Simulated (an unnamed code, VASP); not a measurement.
## CaO: VASP beside the unnamed code

```
Ca O
1.0
     3.99198    0.00998    0.00000
    -1.98735    3.45216    0.00000
     0.00000    0.00000    4.78484
Ca O
2 2
Direct
  0.33333 0.66667 0.75000
  0.66667 0.33333 0.25000
  0.33333 0.66667 0.25000
  0.66667 0.33333 0.75000
```

Change from the starting cell: strain +0.0050 x Voigt [0, 0, 0, 0, 0, 1], atoms carried along.

Alike in both runs: task single point; functional PBE; k mesh 9 × 9 × 6; occupations gaussian, width 0.05 eV; no spin polarisation.

|  | VASP | unnamed code |
| --- | --- | --- |
| version | VASP 6.6.1 | unnamed code |
| potentials or method | VASP PAW PBE potentials, release 64 (Ca_sv, O) | scalar-relativistic, plane waves, PAW |
| plane-wave cutoff (eV) | 520 | 420 |
| valence electrons in the cell | 32 | 32 |

The unnamed code gave:

* gap on the k mesh at the Fermi level (eV): 3.18
* least direct gap on the mesh (eV): 3.18
* pressure (GPa): 1.0
* traceless stress, the component that is largest in VASP (GPa): 0.22
* rms of the force components (eV/Å): 0.016

Problem. Estimate VASP's values.

Solution. gap on the k mesh at the Fermi level (eV): 3.16; least direct gap on the mesh (eV): 3.16; pressure (GPa): 1.5; traceless stress, the component that is largest in VASP (GPa): 0.24; rms of the force components (eV/Å): 0.017.

Atom by atom the forces differ by 0.001 eV/Å (rms over components).
